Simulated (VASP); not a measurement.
# LiZnF3 (Pm-3m) in VASP: relaxation of cell and atoms with PBE

Aim: the relaxation of cell and atoms of LiZnF3 with PBE.

All numbers are computed with VASP 6.6.1; they aren't measurements. Logs are shortened: lines on timing, memory, paths and dates and some standing lists are left out, and cuts for length are marked.

### 1 The cell of the first run

Symmetry: Pm-3m, No. 221, cubic system. Conventional cell: a = 3.411 Å, b = 3.411 Å, c = 3.411 Å, α = 90.00°, β = 90.00°, γ = 90.00°. Within 2.3 Å of Li (site symmetry m-3m) lie 6 F at 1.71 Å. Zn (site symmetry m-3m) has 12 F at 2.41 Å and 8 Li at 2.95 Å within 3.2 Å. Within 2.3 Å of F (site symmetry 4/mmm) lie 2 Li at 1.71 Å.

### 2 Relaxation of cell and atoms, PBE

INCAR

```
PREC = Accurate
ENCUT = 750
EDIFF = 1E-7
ISMEAR = 0
SIGMA = 0.1
LREAL = False
LASPH = True
NELM = 120
ALGO = Normal
ISIF = 3
LWAVE = False
LCHARG = False
GGA = PE
IBRION = 2
NSW = 100
EDIFFG = -0.05
GGA_COMPAT = False
NELMIN = 4
```

KPOINTS

```
Automatic mesh
0
Gamma
  6 6 6
```

POSCAR

```
LiZnF3
1.0
    3.4112460874      0.0000000000      0.0000000000
    0.0000000000      3.4112460874      0.0000000000
    0.0000000000      0.0000000000      3.4112460874
Li Zn F
1 1 3
Direct
    0.5000000000      0.5000000000      0.5000000000
    0.0000000000      0.0000000000      0.0000000000
    0.0000000000      0.5000000000      0.5000000000
    0.5000000000      0.5000000000      0.0000000000
    0.5000000000      0.0000000000      0.5000000000
```

Potentials or basis: VASP PAW PBE potentials, release 64 (Li_sv, Zn, F).

Launch:

```
> cat potpaw_PBE.64/Li_sv/POTCAR potpaw_PBE.64/Zn/POTCAR potpaw_PBE.64/F/POTCAR > POTCAR
> mpirun -np 1 vasp_std > vasp.out
```

OUTCAR:

```text
PREC = Accurate
   ENCUT = 750
   EDIFF = 1E-7
   ISMEAR = 0
   LREAL = False
   LASPH = True
   NELM = 120
   ISIF = 3
   GGA = PE
   IBRION = 2
   NSW = 100
   EDIFFG = -0.05
   NELMIN = 4

 ion  position               nearest neighbor table
   1  0.500  0.500  0.500-   3 1.71   4 1.71   5 1.71   4 1.71   5 1.71   3 1.71
   2  0.000  0.000  0.000-   3 2.41   4 2.41   5 2.41   3 2.41   5 2.41   3 2.41   4 2.41   3 2.41
                             4 2.41   5 2.41   5 2.41   4 2.41
   3  0.000  0.500  0.500-   1 1.71   1 1.71   2 2.41   2 2.41   2 2.41   2 2.41
   4  0.500  0.500  0.000-   1 1.71   1 1.71   2 2.41   2 2.41   2 2.41   2 2.41
   5  0.500  0.000  0.500-   1 1.71   1 1.71   2 2.41   2 2.41   2 2.41   2 2.41

  LATTYP: Found a simple cubic cell.
 ALAT       =     3.4112460874

  Lattice vectors:

 A1 = (   3.4112460874,   0.0000000000,   0.0000000000)
 A2 = (   0.0000000000,   3.4112460874,   0.0000000000)
 A3 = (   0.0000000000,   0.0000000000,   3.4112460874)

Analysis of symmetry for initial positions (statically):
=====================================================================
 Subroutine PRICEL returns:
 Original cell was already a primitive cell.

 Routine SETGRP: Setting up the symmetry group for a
 simple cubic supercell.

 Subroutine GETGRP returns: Found 48 space group operations
 (whereof 48 operations were pure point group operations)
 out of a pool of 48 trial point group operations.

The static configuration has the point symmetry O_h .

Analysis of symmetry for dynamics (positions and initial velocities):
=====================================================================
 Subroutine PRICEL returns:
 Original cell was already a primitive cell.

 Routine SETGRP: Setting up the symmetry group for a
 simple cubic supercell.

 Subroutine GETGRP returns: Found 48 space group operations
 (whereof 48 operations were pure point group operations)
 out of a pool of 48 trial point group operations.

The dynamic configuration has the point symmetry O_h .

 Subroutine INISYM returns: Found 48 space group operations
 (whereof 48 operations are pure point group operations),
 and found     1 'primitive' translations

----------------------------------------------------------------------------------------

                                     Primitive cell

  volume of cell :      39.6953
[... 660 lines left out ...]
  energy-cutoff  :      750.00
  volume of cell :       39.70
      direct lattice vectors                 reciprocal lattice vectors
     3.411246087  0.000000000  0.000000000     0.293148009  0.000000000  0.000000000
     0.000000000  3.411246087  0.000000000     0.000000000  0.293148009  0.000000000
     0.000000000  0.000000000  3.411246087     0.000000000  0.000000000  0.293148009

 POSITION                                       TOTAL-FORCE (eV/Angst)
 -----------------------------------------------------------------------------------
      1.70562      1.70562      1.70562         0.000000      0.000000      0.000000
      0.00000      0.00000      0.00000         0.000000      0.000000      0.000000
      0.00000      1.70562      1.70562         0.000000      0.000000      0.000000
      1.70562      1.70562      0.00000         0.000000      0.000000      0.000000
      1.70562      0.00000      1.70562         0.000000      0.000000      0.000000
 -----------------------------------------------------------------------------------
    total drift:                                0.000000      0.000000     -0.000000

  FREE ENERGIE OF THE ION-ELECTRON SYSTEM (eV)
  ---------------------------------------------------
  free  energy   TOTEN  =       -18.0997936366 eV

  energy  without entropy=      -18.0997936366  energy(sigma->0) =      -18.09979364

--------------------------------------- Ionic step        2  -------------------------------------------

 number of electron      35.9999935 magnetization

 Free energy of the ion-electron system (eV)
  ---------------------------------------------------
  ext. energy  EPLUGINS =         0.00000000
  ---------------------------------------------------
  free energy    TOTEN  =       -18.65795048 eV

  energy without entropy =      -18.65795048  energy(sigma->0) =      -18.65795048

 E-fermi :   0.0052     XC(G=0): -10.8210

 val. band max:       -0.4420249789   @ k =   0.5000   0.5000   0.0000
 cond. band min:       0.4992779473   @ k =   0.0000   0.0000   0.0000
 fundamental gap:      0.9413029263
 Fermi energy:         0.0051703038

 k-point     1 :       0.0000    0.0000    0.0000
  band No.  band energies     occupation
      1     -40.3983      2.00000
      2     -21.2440      2.00000
      3     -20.0178      2.00000
      4     -20.0178      2.00000
      5      -5.1363      2.00000
      6      -5.1363      2.00000
[... 489 lines left out ...]
     21      10.3554      0.00000
     22      10.3554      0.00000

------------------------ aborting loop because EDIFF is reached ----------------------------------------

  FORCE on cell =-STRESS in cart. coord.  units (eV):
  Direction    XX          YY          ZZ          XY          YZ          ZX
  --------------------------------------------------------------------------------------
  -------------------------------------------------------------------------------------
  Total        0.0912740      0.0912740      0.0912740      0.0000000      0.0000000      0.0000000
  in kB        3.0688224      3.0688224      3.0688224      0.0000000      0.0000000      0.0000000
  external PRESSURE =       3.0688224 kB  Pullay stress =       0.0000000 kB

 VOLUME and BASIS-vectors are now :
 -----------------------------------------------------------------------------
  energy-cutoff  :      750.00
  volume of cell :       47.65
      direct lattice vectors                 reciprocal lattice vectors
     3.625450077 -0.000000000 -0.000000000     0.275827822  0.000000000  0.000000000
    -0.000000000  3.625450077 -0.000000000     0.000000000  0.275827822 -0.000000000
    -0.000000000  0.000000000  3.625450077     0.000000000  0.000000000  0.275827822

 POSITION                                       TOTAL-FORCE (eV/Angst)
 -----------------------------------------------------------------------------------
      1.81273      1.81273      1.81273        -0.000000     -0.000000      0.000000
      0.00000      0.00000      0.00000         0.000000      0.000000      0.000000
     -0.00000      1.81273      1.81273        -0.000000      0.000000      0.000000
      1.81273      1.81273     -0.00000         0.000000     -0.000000      0.000000
      1.81273      0.00000      1.81273         0.000000      0.000000      0.000000
 -----------------------------------------------------------------------------------
    total drift:                                0.000000      0.000000     -0.000000

  FREE ENERGIE OF THE ION-ELECTRON SYSTEM (eV)
  ---------------------------------------------------
  free  energy   TOTEN  =       -18.6579504783 eV

  energy  without entropy=      -18.6579504783  energy(sigma->0) =      -18.65795048

 reached required accuracy - stopping structural energy minimisation
```

Run time: 42 s. Hardware: 1 thread of Intel Xeon 8481C, shared host; peak memory 0.18 GiB.

Results:

| Quantity | Value |
| --- | --- |
| Free energy | -18.6580 eV |
| Relaxed volume | 9.53 Å³/atom |
| Relaxed cell | a = 3.625 Å, b = 3.625 Å, c = 3.625 Å, α = 90.00°, β = 90.00°, γ = 90.00° |
| Space group after relaxing (to 0.1 Å) | Pm-3m (No. 221) |
| Energy gained by relaxing | 111.6 meV/atom |
| Ionic steps | 2 |
| Pressure after relaxing | 0.3 GPa |
| Band gap on the k mesh | 0.94 eV (least direct gap 1.25 eV) |

The path:
```
step  energy change (eV)  largest force (eV/Å)  pressure (GPa)  volume (Å³)
   1              0.0000                0.0000           26.27        39.70
   2             -0.5582                0.0000            0.31        47.65
```

Final structure:
```
Li Zn F
1.0
     3.62545    0.00000    0.00000
     0.00000    3.62545    0.00000
     0.00000    0.00000    3.62545
Li Zn F
1 1 3
Direct
  0.50000 0.50000 0.50000
  0.00000 0.00000 0.00000
  0.00000 0.50000 0.50000
  0.50000 0.50000 0.00000
  0.50000 0.00000 0.50000
```

Caveat: the volume moved by over 15 % at a fixed basis, so the end points are rough. A k mesh can miss the band edges.
